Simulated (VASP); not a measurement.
# C (P6_3/mmc) in VASP: elastic constants with PBEsol

Aim: the elastic constants of C with PBEsol.

Everything below comes from runs of VASP 6.6.1. Logs are shortened: lines on timing, memory, paths and dates and some standing lists are left out, and cuts for length are marked.

## (1) The cell of the first run

Symmetry: P6_3/mmc, No. 194, hexagonal system. The conventional cell has a = 2.459 Å, b = 2.459 Å, c = 7.248 Å, α = 90.00°, β = 90.00°, γ = 120.00°. C (site symmetry -6m2) has 3 C at 1.42 Å within 1.9 Å. Within 1.9 Å of C (site symmetry -6m2) lie 3 C at 1.42 Å.

## (2) Elastic constants, PBEsol

Contents of INCAR:

```
ALGO = Normal ; EDIFF = 1E-8
ENCUT = 600 ; GGA = PS
IBRION = 6 ; ISIF = 3
ISMEAR = 0 ; LASPH = T
LCHARG = T ; LREAL = F
LWAVE = F ; NELM = 80
NFREE = 2 ; NSW = 1
POTIM = 0.015 ; PREC = Accurate
SIGMA = 0.01
```

Contents of KPOINTS:

```
k-points
0
Gamma
  10 10 4
```

Contents of POSCAR:

```
C
1.0
    2.4588644058      0.0000000000      0.0000000000
   -1.2294322029      2.1294390399      0.0000000000
    0.0000000000      0.0000000000      7.2476322348
C
4
Direct
    0.0000000000      0.0000000000      0.0025001413
    0.0000000000      0.0000000000      0.5025001413
    0.3333333333      0.6666666667      0.0024998587
    0.6666666667      0.3333333333      0.5024998587
```

Potentials or basis: VASP PAW PBE potentials, release 64 (C).

The run is started by

```console
cat potpaw_PBE.64/C/POTCAR > POTCAR
mpirun -np 1 vasp_std > vasp.out
```

OUTCAR:

```text
EDIFF = 1E-8
   ENCUT = 600
   GGA = PS
   IBRION = 6
   ISIF = 3
   ISMEAR = 0
   LASPH = T
   LREAL = F
   NELM = 80
   NFREE = 2
   NSW = 1
   POTIM = 0.015
   PREC = Accurate

 ion  position               nearest neighbor table
   1  0.000  0.000  0.003-   3 1.42   3 1.42   3 1.42
   2  0.000  0.000  0.503-   4 1.42   4 1.42   4 1.42
   3  0.333  0.667  0.002-   1 1.42   1 1.42   1 1.42
   4  0.667  0.333  0.502-   2 1.42   2 1.42   2 1.42

  LATTYP: Found a hexagonal cell.
 ALAT       =     2.4588644058
 C/A-ratio  =     2.9475526254

  Lattice vectors:

 A1 = (   2.4588644058,   0.0000000000,   0.0000000000)
 A2 = (  -1.2294322029,   2.1294390399,   0.0000000000)
 A3 = (   0.0000000000,   0.0000000000,   7.2476322348)

Analysis of symmetry for initial positions (statically):
=====================================================================
 Subroutine PRICEL returns:
 Original cell was already a primitive cell.

 Routine SETGRP: Setting up the symmetry group for a
 hexagonal supercell.

 Subroutine GETGRP returns: Found 24 space group operations
 (whereof  6 operations were pure point group operations)
 out of a pool of 24 trial point group operations.

The static configuration has the point symmetry C_3v.
 The point group associated with its full space group is D_6h.

Analysis of symmetry for dynamics (positions and initial velocities):
=====================================================================
 Subroutine PRICEL returns:
 Original cell was already a primitive cell.

 Routine SETGRP: Setting up the symmetry group for a
 hexagonal supercell.

 Subroutine GETGRP returns: Found 24 space group operations
 (whereof  6 operations were pure point group operations)
 out of a pool of 24 trial point group operations.

The dynamic configuration has the point symmetry C_3v.
 The point group associated with its full space group is D_6h.

 Subroutine INISYM returns: Found 24 space group operations
 (whereof  6 operations are pure point group operations),
 and found     1 'primitive' translations

----------------------------------------------------------------------------------------

                                     Primitive cell

  volume of cell :      37.9486

  direct lattice vectors                    reciprocal lattice vectors
     2.458864406  0.000000000  0.000000000     0.406691804  0.234803622  0.000000000
    -1.229432203  2.129439040  0.000000000     0.000000000  0.469607245  0.000000000
     0.000000000  0.000000000  7.247632235     0.000000000  0.000000000  0.137976096

  length of vectors
     2.458864406  2.458864406  7.247632235     0.469607245  0.469607245  0.137976096

  position of ions in fractional coordinates (direct lattice)
     0.000000000  0.000000000  0.002500141
     0.000000000  0.000000000  0.502500141
     0.333333333  0.666666667  0.002499859
     0.666666667  0.333333333  0.502499859

  ion indices of the primitive-cell ions
   primitive index   ion index
                 1           1
                 2           2
                 3           3
                 4           4

----------------------------------------------------------------------------------------

 KPOINTS: k-points

Automatic generation of k-mesh.
 Grid dimensions read from file:
 generate k-points for:   10   10    4

 Generating k-lattice:

  Cartesian coordinates                     Fractional coordinates (reciprocal lattice)
[... 117 lines left out ...]
  -------------------------------------------------------------------------------------
  Total        0.1023207      0.1023207     -0.0409997      0.0000000      0.0000000      0.0000000
  in kB        4.3199433      4.3199433     -1.7309938      0.0000000      0.0000000      0.0000000
  external PRESSURE =       2.3029643 kB  Pullay stress =       0.0000000 kB
[... 95 lines left out ...]
  FREE ENERGIE OF THE ION-ELECTRON SYSTEM (eV)
  ---------------------------------------------------
  free  energy   TOTEN  =       -38.5677122064 eV

  energy  without entropy=      -38.5677122064  energy(sigma->0) =      -38.56771221

 E-fermi :   3.2573     XC(G=0):  -9.9093

 val. band max:        3.1524394565   @ k =   0.3000   0.3000   0.0000
 cond. band min:       4.7184970262   @ k =   0.3000   0.3000   0.0000
 fundamental gap:      1.5660575697
 Fermi energy:         3.2572849501

 k-point     1 :       0.0000    0.0000    0.0000
  band No.  band energies     occupation
      1     -15.7356      2.00000
      2     -15.5902      2.00000
      3      -4.4100      2.00000
      4      -3.1835      2.00000
      5       0.8841      2.00000
      6       0.8841      2.00000
      7       0.8908      2.00000
      8       0.8908      2.00000
      9       7.3207      0.00000
     10      12.2192      0.00000
     11      12.2192      0.00000
     12      12.2419      0.00000
[... 333 lines left out ...]
      1     -10.9095      2.00000
      2     -10.8419      2.00000
      3      -8.5144      2.00000
      4      -8.4612      2.00000
      5      -3.2326      2.00000
      6      -3.2110      2.00000
      7       1.1070      2.00000
      8       1.5794      2.00000
      9       5.7528      0.00000
     10       6.1232      0.00000
     11      12.2837      0.00000
     12      12.4411      0.00000

 [... further k-points ...]

[... ionic steps 4 to 18 ...]

--------------------------------------- Ionic step       19  -------------------------------------------

 number of electron      16.0000001 magnetization

------------------------ aborting loop because EDIFF is reached ----------------------------------------
[... 71 lines left out ...]
--------------------------------------- Ionic step       21  -------------------------------------------

 number of electron      16.0000000 magnetization

 Free energy of the ion-electron system (eV)
  ---------------------------------------------------
  ext. energy  EPLUGINS =         0.00000000
  ---------------------------------------------------
  free energy    TOTEN  =       -38.59525864 eV

  energy without entropy =      -38.59525864  energy(sigma->0) =      -38.59525864

 E-fermi :   3.3866     XC(G=0): -10.0159

 val. band max:        3.3009161372   @ k =   0.3000   0.3000   0.0000
 cond. band min:       4.8196311095   @ k =   0.3000   0.3000   0.0000
 fundamental gap:      1.5187149723
 Fermi energy:         3.3866381980

 k-point     1 :       0.0000    0.0000    0.0000
  band No.  band energies     occupation
      1     -15.6235      2.00000
      2     -15.4582      2.00000
      3      -4.3387      2.00000
      4      -3.0035      2.00000
      5       1.0064      2.00000
      6       1.0064      2.00000
      7       1.0146      2.00000
      8       1.0146      2.00000
      9       7.5107      0.00000
     10      12.3394      0.00000
     11      12.3399      0.00000
     12      12.3656      0.00000
[... 376 lines left out ...]
  FREE ENERGIE OF THE ION-ELECTRON SYSTEM (eV)
  ---------------------------------------------------
  free  energy   TOTEN  =       -38.5952586356 eV

  energy  without entropy=      -38.5952586356  energy(sigma->0) =      -38.59525864

 INTERNAL STRAIN TENSORS FROM STRAINED CELLS
 ============================================

 INTERNAL STRAIN TENSOR FOR ION    1 for displacements in x,y,z  (eV/Angst):
          X           Y           Z          XY          YZ          ZX
  --------------------------------------------------------------------------------
  x    -0.00000    -0.00000     0.00000   -13.38379     0.00000     0.00000
  y   -13.42657    13.47756     0.00000    -0.00026    -0.00005     0.00002
  z     0.00000     0.00000    -0.00000     0.00000     0.00143     0.00000

 INTERNAL STRAIN TENSORS FROM DISPLACED ATOMS
 ============================================

 INTERNAL STRAIN TENSOR FOR ION    1 for displacements in x,y,z  (eV/Angst):
          X           Y           Z          XY          YZ          ZX
  --------------------------------------------------------------------------------
  x     0.00000     0.00000     0.00000   -13.39640     0.00000     0.00000
  y   -13.39640    13.39640     0.00000     0.00000     0.00000     0.00000
  z    -0.00000     0.00000    -0.00000     0.00000     0.00000     0.00000

 INTERNAL STRAIN TENSOR FOR ION    4 for displacements in x,y,z  (eV/Angst):
          X           Y           Z          XY          YZ          ZX
  --------------------------------------------------------------------------------
  x    -0.00000    -0.00000     0.00000   -13.45732     0.00000     0.00000
  y   -13.45732    13.45732    -0.00000     0.00000     0.00000     0.00000
  z    -0.00000    -0.00000     0.00000     0.00000     0.00000     0.00000

 Eigenvectors and eigenvalues of the dynamical matrix
 ----------------------------------------------------

   1 f  =   47.692045 THz   299.657957 2PiTHz 1590.835387 cm-1   197.238361 meV
             X         Y         Z           dx          dy          dz
      0.000000  0.000000  0.018120    -0.000005   -0.500006   -0.000000
      0.000000  0.000000  3.641936    -0.000005   -0.500006   -0.000000
     -0.000000  1.419626  0.018118     0.000005    0.499994   -0.000000
      1.229432  0.709813  3.641934     0.000005    0.499994    0.000000
[... 71 lines left out ...]
  12 f/i=    0.000596 THz     0.003743 2PiTHz    0.019873 cm-1     0.002464 meV
             X         Y         Z           dx          dy          dz
      0.000000  0.000000  0.018120    -0.495398    0.067632   -0.000000
      0.000000  0.000000  3.641936    -0.495398    0.067632   -0.000000
     -0.000000  1.419626  0.018118    -0.495411    0.067634   -0.000000
      1.229432  0.709813  3.641934    -0.495411    0.067634   -0.000000

--------------------------------------------------------------------------------------------------------

 ELASTIC MODULI CONTR FROM IONIC RELAXATION (kBar)
 Direction    XX          YY          ZZ          XY          YZ          ZX
 --------------------------------------------------------------------------------
 XX        -277.3205    277.3205     -0.0000     -0.0000     -0.0000      0.0000
 YY         277.3205   -277.3205      0.0000      0.0000      0.0000      0.0000
 ZZ          -0.0000      0.0000     -0.0000      0.0000     -0.0000      0.0000
 XY          -0.0000      0.0000      0.0000   -277.3205      0.0000      0.0000
 YZ          -0.0000      0.0000     -0.0000      0.0000     -0.0000      0.0000
 ZX           0.0000      0.0000      0.0000      0.0000      0.0000      0.0000
 --------------------------------------------------------------------------------

 TOTAL ELASTIC MODULI (kBar)
 Direction    XX          YY          ZZ          XY          YZ          ZX
 --------------------------------------------------------------------------------
 XX        9867.3130   1798.4677    -21.8817     -0.0000     -0.0000     -0.0000
 YY        1798.4677   9867.3130    -21.8817      0.0000     -0.0000      0.0000
 ZZ         -21.8817    -21.8817     78.1022      0.0000     -0.0000      0.0000
 XY          -0.0000      0.0000      0.0000   4034.4227     -0.0000      0.0000
 YZ           0.0000     -0.0000     -0.0000     -0.0000     12.0883      0.0000
 ZX           0.0000      0.0000      0.0000      0.0000      0.0000     12.0884
 --------------------------------------------------------------------------------
```

It took 4.9 min on 1 thread of Intel Xeon 6975P-C (Granite Rapids), shared host; peak memory 0.28 GiB.

What came out:

```yaml
Voigt_bulk_modulus: 259 GPa
Highest_phonon_frequency_at_Γ: 1591 cm⁻¹
```

Phonon frequencies in cm⁻¹ (negative: imaginary):
```tsv
q point	frequencies
(0.000, 0.000, 0.000)	0 0 0 27 27 62 871 873 1589 1589 1591 1591
```

Elastic tensor in Voigt notation (GPa, in the Cartesian axes of the cell as first typed):
```
987 180  -2   0   0   0
180 987  -2   0   0   0
 -2  -2   8   0   0   0
  0   0   0   1   0   0
  0   0   0   0   1   0
  0   0   0   0   0 403
```

Clamped-ion elastic tensor (GPa):
```
1015  153   -2    0    0    0
 153 1015   -2    0    0    0
  -2   -2    8    0    0    0
   0    0    0    1    0    0
   0    0    0    0    1    0
   0    0    0    0    0  431
```

Pressure term: the pressures along x, y and z are 0.43, 0.43 and −0.17 GPa, from OUTCAR's first "in kB" line. By the convention of its IBRION = 6 tables, VASP leaves the pressure out of the nine constants of the upper-left block (C11, C12, …, C33). The slopes of stress against strain, which give the moduli and decide stability, include it. So each of those nine had the mean of the pressures along its two axes added, and the others, such as C44, are unchanged. For a stress that isn't hydrostatic this is approximate, and the constants may still be off by about 0.61 GPa. The table in the OUTCAR excerpt is as VASP printed it.

Caveat: this functional lacks dispersion, which binds the layers, so the pressure and a relaxed spacing across them are unreliable; the PAW data sets were made with another functional, which shifts forces and pressure a little.
